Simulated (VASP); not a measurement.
# RbCl (Fm-3m) in VASP: further runs, part 2 of 2

VASP 6.6.1. Earlier steps stand in the parts before.

## Step 3: Single point, PBEsol (volume scaled by 0.98)

INCAR reads:

```
SYSTEM = RbCl
ALGO     = Normal         ! electronic algorithm
EDIFF    = 1E-6           ! SCF threshold, eV
ENCUT    = 500            ! plane-wave cutoff, eV
GGA      = PS             ! functional
GGA_COMPAT= .False.      
ISIF     = 2              ! what is computed and relaxed
ISMEAR   = -1             ! smearing method
LASPH    = .True.         ! aspherical terms in the spheres
LCHARG   = .True.         ! write CHGCAR
LELF     = .True.         ! ELF
LREAL    = .False.        ! projectors in reciprocal space
LVHAR    = .True.       
LWAVE    = .False.        ! write WAVECAR
NBANDS   = 15             ! bands
NELM     = 120            ! most SCF steps
PREC     = Accurate       ! precision mode
SIGMA    = 0.02           ! smearing width, eV
```

KPOINTS reads:

```
k-points
0
Gamma
  8 8 8
  0 0 0
```

POSCAR reads:

```
RbCl
1.0
    0.0000000000      3.2865005704      3.2865005704
    3.2865005704      0.0000000000      3.2865005704
    3.2865005704      3.2865005704      0.0000000000
Rb Cl
1 1
Direct
    0.0000000000      0.0000000000      0.0000000000
    0.5000000000      0.5000000000      0.5000000000
```

Potentials or basis: VASP PAW PBE potentials, release 64 (Rb_sv, Cl).

Started as:

```console
> cat potpaw_PBE.64/Rb_sv/POTCAR potpaw_PBE.64/Cl/POTCAR > POTCAR
> mpirun -np 1 vasp_std > vasp.out
```

OUTCAR:

```text
SYSTEM = RbCl
   EDIFF = 1E-6
   ENCUT = 500
   GGA = PS
   ISIF = 2
   ISMEAR = -1
   LASPH = .True.
   LREAL = .False.
   NELM = 120
   PREC = Accurate

 ion  position               nearest neighbor table
   1  0.000  0.000  0.000-   2 3.29   2 3.29   2 3.29   2 3.29   2 3.29   2 3.29
   2  0.500  0.500  0.500-   1 3.29   1 3.29   1 3.29   1 3.29   1 3.29   1 3.29

  LATTYP: Found a face centered cubic cell.
 ALAT       =     6.5730011408

  Lattice vectors:

 A1 = (   0.0000000000,   3.2865005704,   3.2865005704)
 A2 = (   3.2865005704,   0.0000000000,   3.2865005704)
 A3 = (   3.2865005704,   3.2865005704,   0.0000000000)

Analysis of symmetry for initial positions (statically):
=====================================================================
 Subroutine PRICEL returns:
 Original cell was already a primitive cell.

 Routine SETGRP: Setting up the symmetry group for a
 face centered cubic supercell.

 Subroutine GETGRP returns: Found 48 space group operations
 (whereof 48 operations were pure point group operations)
 out of a pool of 48 trial point group operations.

The static configuration has the point symmetry O_h .

Analysis of symmetry for dynamics (positions and initial velocities):
=====================================================================
 Subroutine PRICEL returns:
 Original cell was already a primitive cell.

 Routine SETGRP: Setting up the symmetry group for a
 face centered cubic supercell.

 Subroutine GETGRP returns: Found 48 space group operations
 (whereof 48 operations were pure point group operations)
 out of a pool of 48 trial point group operations.

The dynamic configuration has the point symmetry O_h .

 Subroutine INISYM returns: Found 48 space group operations
 (whereof 48 operations are pure point group operations),
 and found     1 'primitive' translations

----------------------------------------------------------------------------------------

                                     Primitive cell

  volume of cell :      70.9956

  direct lattice vectors                    reciprocal lattice vectors
     0.000000000  3.286500570  3.286500570    -0.152137506  0.152137506  0.152137506
     3.286500570  0.000000000  3.286500570     0.152137506 -0.152137506  0.152137506
     3.286500570  3.286500570  0.000000000     0.152137506  0.152137506 -0.152137506

  length of vectors
     4.647813679  4.647813679  4.647813679     0.263509890  0.263509890  0.263509890

  position of ions in fractional coordinates (direct lattice)
     0.000000000  0.000000000  0.000000000
     0.500000000  0.500000000  0.500000000

  ion indices of the primitive-cell ions
   primitive index   ion index
                 1           1
                 2           2

----------------------------------------------------------------------------------------

 KPOINTS: k-points

Automatic generation of k-mesh.
 Grid dimensions read from file:
 generate k-points for:    8    8    8

 Generating k-lattice:

  Cartesian coordinates                     Fractional coordinates (reciprocal lattice)
    -0.019017188  0.019017188  0.019017188     0.125000000  0.000000000  0.000000000
     0.019017188 -0.019017188  0.019017188     0.000000000  0.125000000  0.000000000
     0.019017188  0.019017188 -0.019017188     0.000000000  0.000000000  0.125000000

  Length of vectors
     0.032938736  0.032938736  0.032938736

  Shift w.r.t. Gamma in fractional coordinates (k-lattice)
     0.000000000  0.000000000  0.000000000

 Subroutine IBZKPT returns following result:
 ===========================================

 Found     29 irreducible k-points:

 Following reciprocal coordinates:
            Coordinates               Weight
  0.000000  0.000000  0.000000      1.000000
  0.125000  0.000000  0.000000      8.000000
  0.250000  0.000000  0.000000      8.000000
  0.375000  0.000000  0.000000      8.000000
  0.500000  0.000000  0.000000      4.000000
  0.125000  0.125000  0.000000      6.000000
[... 16 lines left out ...]
  0.500000  0.250000  0.125000     48.000000
 -0.375000  0.250000  0.125000     24.000000
 [... further k-points ...]
   k-points           NKPTS =     29   k-points in BZ     NKDIM =     29   number of bands    NBANDS=     15
   number of dos      NEDOS =    301   number of ions     NIONS =      2
   total plane-waves  NPLWV =  46656
   dimension x,y,z NGX =    36 NGY =   36 NGZ =   36
   dimension x,y,z NGXF=    72 NGYF=   72 NGZF=   72
   ions per type =               1   1
   NGX,Y,Z   is equivalent  to a cutoff of  12.88, 12.88, 12.88 a.u.
   NGXF,Y,Z  is equivalent  to a cutoff of  25.75, 25.75, 25.75 a.u.
 SYSTEM =  RbCl
   PREC   = accura    normal or accurate (medium, high low for compatibility)
   ISTART =      0    job   : 0-new  1-cont  2-samecut
   ICHARG =      2    charge: 1-file 2-atom 10-const
   ISPIN  =      1    spin polarized calculation?
   LNONCOLLINEAR =      F non collinear calculations
   LSORBIT =      F    spin-orbit coupling
   LASPH  =      T    aspherical Exc in radial PAW
   ENCUT  =  500.0 eV  36.75 Ry    6.06 a.u.   8.47  8.47  8.47*2*pi/ulx,y,z
   NELM   =    120;   NELMIN=  2; NELMDL= -5     # of ELM steps
   EDIFF  = 0.1E-05   stopping-criterion for ELM
   LREAL  =      F    real-space projection
   EDIFFG = 0.1E-04   stopping-criterion for IOM
   NSW    =      0    number of steps for IOM
   IBRION =     -1    ionic relax: 0-MD 1-quasi-New 2-CG
   NFREE  =      0    steps in history (QN), initial steepest desc. (CG)
   ISIF   =      2    stress and relaxation
   ISYM   =      2    0-nonsym 1-usesym 2-fastsym
   POTIM  = 0.5000    time-step for ionic-motion
   TEBEG  =    0.0;   TEEND  =   0.0 temperature during run
   PSTRESS=    0.0 pullay stress
   NELECT =      16.0000    total number of electrons
   NUPDOWN=      -1.0000    fix difference up-down
   EMIN   =  10.00;   EMAX   =-10.00  energy-range for DOS
   EFERMI =   0.00;   METHOD = LEGACY
   ISMEAR =    -1;   SIGMA  =   0.02  broadening in eV -4-tet -1-fermi 0-gaus
   EFERMI_NEDOS =   21; number of points for ismear=-14 and -15
   IALGO  =     38    algorithm
   IMIX   =      4    mixing-type and parameters
     AMIX     =   0.40;   BMIX     =  1.00
     AMIX_MAG =   1.60;   BMIX_MAG =  1.00
  volume/ion in A,a.u.               =      35.50       239.55
  Fermi-wavevector in a.u.,A,eV,Ry     =   0.996256  1.882652 13.504147  0.992527
  Thomas-Fermi vector in A             =   2.128332
   LORBIT       =      0    0 simple, 1 ext, 2 COOP (PROOUT), +10 PAW based schemes
   GGA     = PS    functional components
   LHFCALC =     F    Hartree Fock is set to
   AEXX    =    0.0000 exact exchange contribution
   IVDW    =     0    specifies the selected vdW correction
   LEPSILON=     F    determine dielectric tensor
   LRPA    =     F    only Hartree local field effects (RPA)
 non-spin polarized calculation
  energy-cutoff  :      500.00
  volume of cell :       71.00
 maximum number of plane-waves:      1826
 NGX is ok and might be reduce to    36
   NGX = 17   NGY = 17   NGZ = 17

 number of electron      16.0000001 magnetization

 Free energy of the ion-electron system (eV)
  ---------------------------------------------------
  ext. energy  EPLUGINS =         0.00000000
  ---------------------------------------------------
  free energy    TOTEN  =        -6.89414448 eV

  energy without entropy =       -6.89414448  energy(sigma->0) =       -6.89414448

 E-fermi :  -1.4503     XC(G=0):  -7.5412

 val. band max:       -1.9367878347   @ k =   0.0000   0.0000   0.0000
 cond. band min:       2.9172657038   @ k =   0.0000   0.0000   0.0000
 fundamental gap:      4.8540535385
 Fermi energy:        -1.4503497996

 k-point     1 :       0.0000    0.0000    0.0000
  band No.  band energies     occupation
      1     -25.8047      2.00000
      2     -13.9090      2.00000
      3      -9.8645      2.00000
      4      -9.8645      2.00000
      5      -9.8645      2.00000
      6      -1.9368      2.00000
      7      -1.9368      2.00000
      8      -1.9368      2.00000
      9       2.9173      0.00000
     10       5.9712      0.00000
     11       5.9712      0.00000
     12       5.9712      0.00000
     13       6.9535      0.00000
     14       6.9535      0.00000
     15       9.9873      0.00000
[... 397 lines left out ...]
 k-point    24 :      -0.3750    0.2500    0.1250
  band No.  band energies     occupation
      1     -25.7856      2.00000
      2     -13.9343      2.00000
      3      -9.9666      2.00000
      4      -9.9532      2.00000
      5      -9.8560      2.00000
      6      -2.6089      2.00000
      7      -2.2425      2.00000
      8      -2.2351      2.00000
      9       5.6687      0.00000
     10       5.8148      0.00000
     11       7.7196      0.00000
     12       7.8977      0.00000
     13       8.7198      0.00000
     14       9.7411      0.00000
     15       9.8271      0.00000

 [... further k-points ...]
[... 5 lines left out ...]
  --------------------------------------------------------------------------------------
  -------------------------------------------------------------------------------------
  Total       -0.0920485     -0.0920485     -0.0920485      0.0000000      0.0000000      0.0000000
  in kB       -2.0772849     -2.0772849     -2.0772849      0.0000000      0.0000000      0.0000000
  external PRESSURE =      -2.0772849 kB  Pullay stress =       0.0000000 kB

 VOLUME and BASIS-vectors are now :
 -----------------------------------------------------------------------------
  energy-cutoff  :      500.00
  volume of cell :       71.00
      direct lattice vectors                 reciprocal lattice vectors
     0.000000000  3.286500570  3.286500570    -0.152137506  0.152137506  0.152137506
     3.286500570  0.000000000  3.286500570     0.152137506 -0.152137506  0.152137506
     3.286500570  3.286500570  0.000000000     0.152137506  0.152137506 -0.152137506

 POSITION                                       TOTAL-FORCE (eV/Angst)
 -----------------------------------------------------------------------------------
      0.00000      0.00000      0.00000        -0.000000     -0.000000     -0.000000
      3.28650      3.28650      3.28650         0.000000      0.000000      0.000000
 -----------------------------------------------------------------------------------
    total drift:                                0.000000      0.000000      0.000000

  FREE ENERGIE OF THE ION-ELECTRON SYSTEM (eV)
  ---------------------------------------------------
  free  energy   TOTEN  =        -6.8941444794 eV

  energy  without entropy=       -6.8941444794  energy(sigma->0) =       -6.89414448
```

Run time: 46 s. Hardware: 1 thread of Intel Xeon 8259CL, shared host; peak memory 0.21 GiB.

Results:

- Free energy: -6.8941 eV
- Pressure: -0.2 GPa
- Band gap on the k mesh: 4.85 eV, direct

Caveat: the PAW data sets were made with another functional, which shifts forces and pressure a little. A k mesh can miss the band edges.

## Step 4: Single point, PBEsol (volume scaled by 1.02)

INCAR reads:

```
SYSTEM = RbCl
PREC = Accurate
ENCUT = 500
EDIFF = 1E-6
ISMEAR = -1
SIGMA = 0.02
LREAL = .False.
LASPH = .True.
NELM = 120
ALGO = Normal
ISIF = 2
LWAVE = .False.
LCHARG = .True.
GGA = PS
LELF = .True.
LVHAR = .True.
NBANDS = 15
GGA_COMPAT = .False.
```

KPOINTS reads:

```
Automatic mesh
0
Gamma
  8 8 8
  0 0 0
```

POSCAR reads:

```
RbCl
1.0
    0.0000000000      3.3306199367      3.3306199367
    3.3306199367      0.0000000000      3.3306199367
    3.3306199367      3.3306199367      0.0000000000
Rb Cl
1 1
Direct
    0.0000000000      0.0000000000      0.0000000000
    0.5000000000      0.5000000000      0.5000000000
```

Started as:

```console
> cat potpaw_PBE.64/Rb_sv/POTCAR potpaw_PBE.64/Cl/POTCAR > POTCAR
> mpirun -np 1 vasp_std > vasp.out
```

Run time: 54 s. Hardware: 1 thread of Intel Xeon 8259CL, shared host; peak memory 0.21 GiB.

It converged, with:

- Free energy: -6.8858 eV
- Pressure: -0.8 GPa
- Band gap on the k mesh: 4.74 eV, direct

Levels at points of the mesh, in eV from the valence-band top:
| k point | band 5 | band 6 | band 7 | band 8 | band 9 | band 10 | band 11 | band 12 |
| --- | --- | --- | --- | --- | --- | --- | --- | --- |
| (0.00, 0.00, 0.00) | -8.02 | 0.00 | 0.00 | 0.00 | 4.74 | 7.89 | 7.89 | 7.89 |
| (0.50, 0.00, 0.00) | -8.01 | -0.83 | -0.32 | -0.32 | 7.48 | 7.74 | 9.96 | 9.96 |
| (0.50, 0.50, 0.00) | -8.11 | -0.33 | -0.11 | -0.11 | 6.12 | 7.79 | 9.37 | 9.92 |

Caveat: the PAW data sets were made with another functional, which shifts forces and pressure a little.

## Step 5: Summary

| cell | gap on the mesh (eV) | pressure (GPa) |
| --- | --- | --- |
| a = 4.616 Å, angles 60.0°, 2 atoms | 4.91 | 0.1 |
| a = 4.648 Å, angles 60.0°, 2 atoms | 4.85 | -0.2 |
| a = 4.710 Å, angles 60.0°, 2 atoms | 4.74 | -0.8 |

Alike in all rows: task single point; level PBEsol; potentials or basis VASP PAW PBE potentials, release 64 (Rb_sv, Cl); no spin polarisation; k mesh 8 × 8 × 8; cutoff (eV) 500; smearing fermi-dirac 0.02 eV.

Caveats: the PAW data sets were made with another functional, which shifts forces and pressure a little.

Absolute energies hang on the potentials; compare differences alone.
